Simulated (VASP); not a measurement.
A run of VASP 6.6.1:

Contents of INCAR:

```
  PREC = Accurate
  ENCUT = 700
  EDIFF = 1E-6
  ISMEAR = -1
  SIGMA = 0.05
  LREAL = F
  LASPH = T
  NELM = 200
  ALGO = Normal
  ISIF = 2
  LWAVE = F
  LCHARG = F
  ISPIN = 2
  MAGMOM = 1 0 0
  LORBIT = 11
  LMAXMIX = 4
  GGA = PS
  NBANDS = 26
  GGA_COMPAT = F
```

Contents of KPOINTS:

```
Automatic mesh
0
Gamma
  11 11 6
```

Contents of POSCAR:

```
NiO2
1.0
    2.8173173844      0.0000000000      0.0000000000
   -1.4086586922      2.4398684255      0.0000000000
    0.0000000000      0.0000000000      4.6488584807
Ni O
1 2
Direct
    0.0000000000      0.0000000000      0.5000000000
    0.3333333333      0.6666666667      0.2939610000
    0.6666666667      0.3333333333      0.7060390000
```

Potentials or basis: VASP PAW PBE potentials, release 64 (Ni_sv_GW, O).

Run with:

```bash
$ cat potpaw_PBE.64/Ni_sv_GW/POTCAR potpaw_PBE.64/O/POTCAR > POTCAR
$ mpirun -np 1 vasp_std > vasp.out
```

Hardware: 1 thread of Intel(R) Xeon(R) Platinum 8259CL CPU @ 2.50GHz (Skylake/Cascade Lake) (shared host).

Q: Estimate the wall time of this run.

A: Wall time 3.6 min on 1 thread of Intel(R) Xeon(R) Platinum 8259CL CPU @ 2.50GHz (Skylake/Cascade Lake), on a shared host, peak memory 0.31 GiB. Counts: scf iterations 15, k points 84.
